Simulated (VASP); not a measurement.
# Sc3PN2 (P6/mmm) in VASP: single point with PBE

Aim: the single point of Sc3PN2 with PBE.

Everything below comes from runs of VASP 6.6.1. Logs are shortened: lines on timing, memory, paths and dates and some standing lists are left out, and cuts for length are marked.

### Step 1. The cell of the first run

Symmetry: P6/mmm, No. 191, hexagonal system. The conventional cell has a = 5.315 Å, b = 5.315 Å, c = 4.040 Å, α = 90.00°, β = 90.00°, γ = 120.00°. Sc (site symmetry mmm) has 4 N at 2.54 Å and 4 Sc at 2.66 Å and 4 P at 3.34 Å within 3.4 Å. Within 4.1 Å of P (site symmetry 6/mmm) lie 6 N at 3.07 Å and 12 Sc at 3.34 Å and 2 P at 4.04 Å. N (site symmetry -6m2) has 6 Sc at 2.54 Å and 3 N at 3.07 Å and 3 P at 3.07 Å within 3.3 Å.

The cell was generated, and may not be a known phase.

### Step 2. Single point, PBE

INCAR

```
PREC = Accurate ; ENCUT = 520
EDIFF = 1E-7 ; ISMEAR = 0
SIGMA = 0.1 ; LREAL = F
LASPH = T ; NELM = 80
ALGO = Normal ; ISIF = 2
LWAVE = F ; LCHARG = F
GGA = PE ; NBANDS = 33
```

KPOINTS

```
regular mesh
0
Gamma
  6 6 4
```

POSCAR

```
Sc3PN2
1.0
    5.3152153500      0.0000000000      0.0000000000
   -2.6576076800      4.6031115200      0.0000000000
    0.0000000000      0.0000000000      4.0401717800
Sc P N
3 1 2
Direct
    0.5000000000      0.5000000000      0.5000000000
    0.5000000000      0.0000000000      0.5000000000
    0.0000000000      0.5000000000      0.5000000000
    0.0000000000      0.0000000000      0.0000000000
    0.6666666700      0.3333333300      0.0000000000
    0.3333333300      0.6666666700      0.0000000000
```

Potentials or basis: VASP PAW PBE potentials, release 64 (Sc_sv, P, N).

Command:

```bash
cat potpaw_PBE.64/Sc_sv/POTCAR potpaw_PBE.64/P/POTCAR potpaw_PBE.64/N/POTCAR > POTCAR
mpirun -np 1 vasp_std > vasp.out
```

OUTCAR:

```text
PREC = Accurate
   ENCUT = 520
   EDIFF = 1E-7
   ISMEAR = 0
   LREAL = F
   LASPH = T
   NELM = 80
   ISIF = 2
   GGA = PE

 ion  position               nearest neighbor table
   1  0.500  0.500  0.500-   5 2.54   6 2.54   5 2.54   6 2.54   3 2.66   3 2.66   2 2.66   2 2.66

   2  0.500  0.000  0.500-   5 2.54   6 2.54   5 2.54   6 2.54   3 2.66   3 2.66   1 2.66   1 2.66

   3  0.000  0.500  0.500-   5 2.54   6 2.54   5 2.54   6 2.54   2 2.66   2 2.66   1 2.66   1 2.66

   4  0.000  0.000  0.000-
   5  0.667  0.333  0.000-   3 2.54   3 2.54   2 2.54   2 2.54   1 2.54   1 2.54
   6  0.333  0.667  0.000-   3 2.54   3 2.54   2 2.54   2 2.54   1 2.54   1 2.54

  LATTYP: Found a hexagonal cell.
 ALAT       =     5.3152153500
 C/A-ratio  =     0.7601144100

  Lattice vectors:

 A1 = (   5.3152153500,   0.0000000000,   0.0000000000)
 A2 = (  -2.6576076800,   4.6031115200,   0.0000000000)
 A3 = (   0.0000000000,   0.0000000000,   4.0401717800)

Analysis of symmetry for initial positions (statically):
=====================================================================
 Subroutine PRICEL returns:
 Original cell was already a primitive cell.

 Routine SETGRP: Setting up the symmetry group for a
 hexagonal supercell.

 Subroutine GETGRP returns: Found 24 space group operations
 (whereof 24 operations were pure point group operations)
 out of a pool of 24 trial point group operations.

The static configuration has the point symmetry D_6h.

Analysis of symmetry for dynamics (positions and initial velocities):
=====================================================================
 Subroutine PRICEL returns:
 Original cell was already a primitive cell.

 Routine SETGRP: Setting up the symmetry group for a
 hexagonal supercell.

 Subroutine GETGRP returns: Found 24 space group operations
 (whereof 24 operations were pure point group operations)
 out of a pool of 24 trial point group operations.

The dynamic configuration has the point symmetry D_6h.

 Subroutine INISYM returns: Found 24 space group operations
 (whereof 24 operations are pure point group operations),
 and found     1 'primitive' translations

----------------------------------------------------------------------------------------

                                     Primitive cell

  volume of cell :      98.8490

  direct lattice vectors                    reciprocal lattice vectors
     5.315215350  0.000000000  0.000000000     0.188139132  0.108622178  0.000000000
    -2.657607680  4.603111520  0.000000000     0.000000000  0.217244356  0.000000000
     0.000000000  0.000000000  4.040171780     0.000000000  0.000000000  0.247514228

  length of vectors
     5.315215350  5.315215353  4.040171780     0.217244357  0.217244356  0.247514228

  position of ions in fractional coordinates (direct lattice)
     0.500000000  0.500000000  0.500000000
     0.500000000  0.000000000  0.500000000
     0.000000000  0.500000000  0.500000000
     0.000000000  0.000000000  0.000000000
     0.666666670  0.333333330  0.000000000
     0.333333330  0.666666670  0.000000000

  ion indices of the primitive-cell ions
   primitive index   ion index
                 1           1
                 2           2
                 3           3
                 4           4
                 5           5
                 6           6

----------------------------------------------------------------------------------------

 KPOINTS: regular mesh

Automatic generation of k-mesh.
 Grid dimensions read from file:
 generate k-points for:    6    6    4

 Generating k-lattice:

  Cartesian coordinates                     Fractional coordinates (reciprocal lattice)
     0.031356522  0.018103696  0.000000000     0.166666667  0.000000000  0.000000000
     0.000000000  0.036207393  0.000000000     0.000000000  0.166666667  0.000000000
     0.000000000  0.000000000  0.061878557     0.000000000  0.000000000  0.250000000

  Length of vectors
     0.036207393  0.036207393  0.061878557

  Shift w.r.t. Gamma in fractional coordinates (k-lattice)
     0.000000000  0.000000000  0.000000000

 Subroutine IBZKPT returns following result:
 ===========================================

 Found     21 irreducible k-points:

 Following reciprocal coordinates:
            Coordinates               Weight
  0.000000  0.000000  0.000000      1.000000
  0.166667  0.000000  0.000000      6.000000
  0.333333  0.000000  0.000000      6.000000
  0.500000  0.000000  0.000000      3.000000
  0.166667  0.166667  0.000000      6.000000
  0.333333  0.166667  0.000000     12.000000
[... 13 lines left out ...]
  0.333333  0.166667  0.500000     12.000000
  0.333333  0.333333  0.500000      2.000000
   k-points           NKPTS =     21   k-points in BZ     NKDIM =     21   number of bands    NBANDS=     33
   number of dos      NEDOS =    301   number of ions     NIONS =      6
   total plane-waves  NPLWV =  48000
   dimension x,y,z NGX =    40 NGY =   40 NGZ =   30
   dimension x,y,z NGXF=    80 NGYF=   80 NGZF=   60
   ions per type =               3   1   2
   NGX,Y,Z   is equivalent  to a cutoff of  12.51, 12.51, 12.34 a.u.
   NGXF,Y,Z  is equivalent  to a cutoff of  25.02, 25.02, 24.69 a.u.
 SYSTEM =  unknown system
   PREC   = accura    normal or accurate (medium, high low for compatibility)
   ISTART =      0    job   : 0-new  1-cont  2-samecut
   ICHARG =      2    charge: 1-file 2-atom 10-const
   ISPIN  =      1    spin polarized calculation?
   LNONCOLLINEAR =      F non collinear calculations
   LSORBIT =      F    spin-orbit coupling
   LASPH  =      T    aspherical Exc in radial PAW
   ENCUT  =  520.0 eV  38.22 Ry    6.18 a.u.   9.88  9.88  7.51*2*pi/ulx,y,z
   NELM   =     80;   NELMIN=  2; NELMDL= -5     # of ELM steps
   EDIFF  = 0.1E-06   stopping-criterion for ELM
   LREAL  =      F    real-space projection
   EDIFFG = 0.1E-05   stopping-criterion for IOM
   NSW    =      0    number of steps for IOM
   IBRION =     -1    ionic relax: 0-MD 1-quasi-New 2-CG
   NFREE  =      0    steps in history (QN), initial steepest desc. (CG)
   ISIF   =      2    stress and relaxation
   ISYM   =      2    0-nonsym 1-usesym 2-fastsym
   POTIM  = 0.5000    time-step for ionic-motion
   TEBEG  =    0.0;   TEEND  =   0.0 temperature during run
   PSTRESS=    0.0 pullay stress
   NELECT =      48.0000    total number of electrons
   NUPDOWN=      -1.0000    fix difference up-down
   EMIN   =  10.00;   EMAX   =-10.00  energy-range for DOS
   EFERMI =   0.00;   METHOD = LEGACY
   ISMEAR =     0;   SIGMA  =   0.10  broadening in eV -4-tet -1-fermi 0-gaus
   EFERMI_NEDOS =   21; number of points for ismear=-14 and -15
   IALGO  =     38    algorithm
   IMIX   =      4    mixing-type and parameters
     AMIX     =   0.40;   BMIX     =  1.00
     AMIX_MAG =   1.60;   BMIX_MAG =  1.00
  volume/ion in A,a.u.               =      16.47       111.18
  Fermi-wavevector in a.u.,A,eV,Ry     =   1.286761  2.431625 22.527895  1.655754
  Thomas-Fermi vector in A             =   2.418816
   LORBIT       =      0    0 simple, 1 ext, 2 COOP (PROOUT), +10 PAW based schemes
   GGA     = PE    functional components
   LHFCALC =     F    Hartree Fock is set to
   AEXX    =    0.0000 exact exchange contribution
   IVDW    =     0    specifies the selected vdW correction
   LEPSILON=     F    determine dielectric tensor
   LRPA    =     F    only Hartree local field effects (RPA)
 non-spin polarized calculation
 Gauss-broadening in eV      SIGMA  =   0.10
  energy-cutoff  :      520.00
  volume of cell :       98.85
 maximum number of plane-waves:      2680
 NGX is ok and might be reduce to    40

 number of electron      47.9999992 magnetization

 Free energy of the ion-electron system (eV)
  ---------------------------------------------------
  ext. energy  EPLUGINS =         0.00000000
  ---------------------------------------------------
  free energy    TOTEN  =       -38.98597044 eV

  energy without entropy =      -38.94939970  energy(sigma->0) =      -38.96768507

 E-fermi :   4.5609     XC(G=0): -10.5409

 val. band max:        4.5383948005   @ k =   0.3333   0.0000   0.5000
 cond. band min:       4.5697684942   @ k =   0.1667   0.0000   0.2500
 fundamental gap:      0.0313736936
 Fermi energy:         4.5608511595

 k-point     1 :       0.0000    0.0000    0.0000
  band No.  band energies     occupation
      1     -44.8616      2.00000
      2     -44.5607      2.00000
      3     -44.5607      2.00000
      4     -24.4239      2.00000
      5     -23.8323      2.00000
      6     -23.8323      2.00000
[... 25 lines left out ...]
     32       8.2617      0.00000
     33       8.5386      0.00000

 k-point     2 :       0.1667    0.0000    0.0000
  band No.  band energies     occupation
      1     -44.8443      2.00000
      2     -44.5790      2.00000
      3     -44.5608      2.00000
      4     -24.3449      2.00000
      5     -23.8200      2.00000
      6     -23.7771      2.00000
[... 25 lines left out ...]
     32       8.3244      0.00000
     33       8.3342      0.00000

 k-point     3 :       0.3333    0.0000    0.0000
  band No.  band energies     occupation
      1     -44.7994      2.00000
      2     -44.6259      2.00000
      3     -44.5609      2.00000
      4     -24.1660      2.00000
      5     -23.7488      2.00000
      6     -23.6255      2.00000
[... 25 lines left out ...]
     32       7.7468      0.00000
     33       8.1440      0.00000

 k-point     4 :       0.5000    0.0000    0.0000
  band No.  band energies     occupation
      1     -44.7631      2.00000
      2     -44.6632      2.00000
      3     -44.5610      2.00000
      4     -24.0749      2.00000
      5     -23.5371      2.00000
      6     -23.4754      2.00000
[... 25 lines left out ...]
     32       7.3237      0.00000
     33       7.5462      0.00000

 k-point     5 :       0.1667    0.1667    0.0000
  band No.  band energies     occupation
      1     -44.8126      2.00000
      2     -44.6121      2.00000
      3     -44.5609      2.00000
      4     -24.2066      2.00000
      5     -23.8010      2.00000
      6     -23.6598      2.00000
[... 496 lines left out ...]
 k-point    19 :       0.1667    0.1667    0.5000
  band No.  band energies     occupation
      1     -44.8111      2.00000
      2     -44.6110      2.00000
      3     -44.5598      2.00000
      4     -24.1959      2.00000
      5     -23.7968      2.00000
      6     -23.6564      2.00000
[... 25 lines left out ...]
     32       7.7604      0.00000
     33       8.0191      0.00000

 k-point    20 :       0.3333    0.1667    0.5000
  band No.  band energies     occupation
      1     -44.7617      2.00000
      2     -44.6618      2.00000
      3     -44.5600      2.00000
      4     -24.0198      2.00000
      5     -23.7122      2.00000
      6     -23.4577      2.00000
[... 25 lines left out ...]
     32       7.1910      0.00000
     33       7.7307      0.00000

 k-point    21 :       0.3333    0.3333    0.5000
  band No.  band energies     occupation
      1     -44.7120      2.00000
      2     -44.7120      2.00000
      3     -44.5601      2.00000
      4     -23.7964      2.00000
      5     -23.7964      2.00000
      6     -23.6551      2.00000
[... 25 lines left out ...]
     32       7.4589      0.00000
     33       7.5730      0.00000

------------------------ aborting loop because EDIFF is reached ----------------------------------------

  FORCE on cell =-STRESS in cart. coord.  units (eV):
  Direction    XX          YY          ZZ          XY          YZ          ZX
  --------------------------------------------------------------------------------------
  -------------------------------------------------------------------------------------
  Total        5.7443459      5.7443459    -34.1173134     -0.0000000     -0.0000000     -0.0000000
  in kB       93.1062797     93.1062797   -552.9848264     -0.0000001     -0.0000000     -0.0000000
  external PRESSURE =    -122.2574223 kB  Pullay stress =       0.0000000 kB

 VOLUME and BASIS-vectors are now :
 -----------------------------------------------------------------------------
  energy-cutoff  :      520.00
  volume of cell :       98.85
      direct lattice vectors                 reciprocal lattice vectors
     5.315215350  0.000000000  0.000000000     0.188139132  0.108622178  0.000000000
    -2.657607680  4.603111520  0.000000000     0.000000000  0.217244356  0.000000000
     0.000000000  0.000000000  4.040171780     0.000000000  0.000000000  0.247514228

 POSITION                                       TOTAL-FORCE (eV/Angst)
 -----------------------------------------------------------------------------------
      1.32880      2.30156      2.02009        -0.000000      0.000000     -0.000000
      2.65761      0.00000      2.02009        -0.000000      0.000000     -0.000000
     -1.32880      2.30156      2.02009        -0.000000      0.000000     -0.000000
      0.00000      0.00000      0.00000        -0.000000      0.000000     -0.000000
      2.65761      1.53437      0.00000        -0.000000      0.000000      0.000000
     -0.00000      3.06874      0.00000         0.000000      0.000000     -0.000000
 -----------------------------------------------------------------------------------
    total drift:                               -0.000000     -0.000000     -0.000000

  FREE ENERGIE OF THE ION-ELECTRON SYSTEM (eV)
  ---------------------------------------------------
  free  energy   TOTEN  =       -38.9859704442 eV

  energy  without entropy=      -38.9493996989  energy(sigma->0) =      -38.96768507
```

Wall time 2.6 min (1 thread of Intel Xeon Platinum 8259CL at 2.50GHz (Skylake/Cascade Lake), shared host); peak memory 0.24 GiB.

Results:

```
Free energy            : -38.9860 eV
Pressure               : -12.2 GPa
Band gap on the k mesh : zero (bands 24 and 25 overlap by 0.55 eV)
```

Stress tensor (GPa, compression positive):
```
  9.31   0.00   0.00
  0.00   9.31   0.00
  0.00   0.00 -55.30
```

Caveat: the k points lie up to 0.39 Å⁻¹ apart, too coarse for converged energies and pressures of a metal.

The gap in the log of VASP goes by the Fermi energy; the results here count the filled bands.